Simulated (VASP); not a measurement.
A run of VASP 6.6.1 is set up as follows.

Contents of INCAR:

```
SYSTEM = Mg5NiS6
PREC = Accurate ; ENCUT = 520
EDIFF = 1E-7 ; ISMEAR = 0
SIGMA = 0.2 ; LREAL = .FALSE.
LASPH = .TRUE. ; NELM = 100
ALGO = Normal ; ISIF = 2
LWAVE = .FALSE. ; LCHARG = .TRUE.
GGA = PE ; LELF = .TRUE.
LVHAR = .TRUE. ; NBANDS = 40
```

The input KPOINTS:

```
Automatic mesh
0
G
  6 6 2
  0 0 0
```

File POSCAR:

```
Mg5NiS6
1.0
    3.6567428661     -0.0000710691      0.0000503028
   -0.0000653643      3.6561476783      0.0000810126
    0.0003684786      0.0001442919     15.3599889607
Mg Ni S
5 1 6
Direct
   -0.0008211835      0.0007433477      0.6593804578
    0.4998449173      0.4999419105      0.8279928740
    0.0001356590      0.0000879992      0.0000226613
    0.5002720784      0.5001308419      0.1720311758
    0.0000992422     -0.0003252319      0.3406200834
    0.4997971314      0.5001068792      0.4999757742
   -0.0000925711     -0.0000442981      0.8289217149
    0.5001020984      0.5000585899      0.0000100341
    0.0002181470      0.0000623787      0.1710789241
    0.5003467279      0.4995025797      0.3465222142
    0.0006071902     -0.0006555192      0.4999786341
    0.4994905628      0.5003905226      0.6534654521
```

Potentials or basis: VASP PAW PBE potentials, release 64 (Mg, Ni, S).

Command:

```sh
$ cat potpaw_PBE.64/Mg/POTCAR potpaw_PBE.64/Ni/POTCAR potpaw_PBE.64/S/POTCAR > POTCAR
$ mpirun -np 1 vasp_std > vasp.out
```

**Question.** What does it give for the pressure?

**Answer.** -0.2 GPa.

**Question.** Predict the band gap on the k mesh.

**Answer.** Zero (bands 28 and 29 overlap by 1.40 eV).

Forces on the atoms (eV/Å):
```
Mg   0.003 -0.004 -0.002
Mg   0.001  0.001 -0.023
Mg  -0.001  0.000 -0.001
Mg  -0.001 -0.001  0.022
Mg   0.002 -0.001  0.000
Ni   0.002 -0.002  0.002
S   -0.001  0.001  0.014
S    0.000  0.000  0.000
S    0.000  0.000 -0.013
S   -0.003  0.003 -0.039
S   -0.003  0.003  0.003
S    0.001  0.000  0.037
```

Caveat: the run has no spin polarisation. Spin polarisation is off, so any magnetic state and its effect on volume and gap are missing.

Cost: a run of the PBE single point behind this (12 atoms in its input) took 4.6 min (wall time) on one MPI rank of Intel Xeon 6975P-C (Granite Rapids). The host was shared with other jobs.
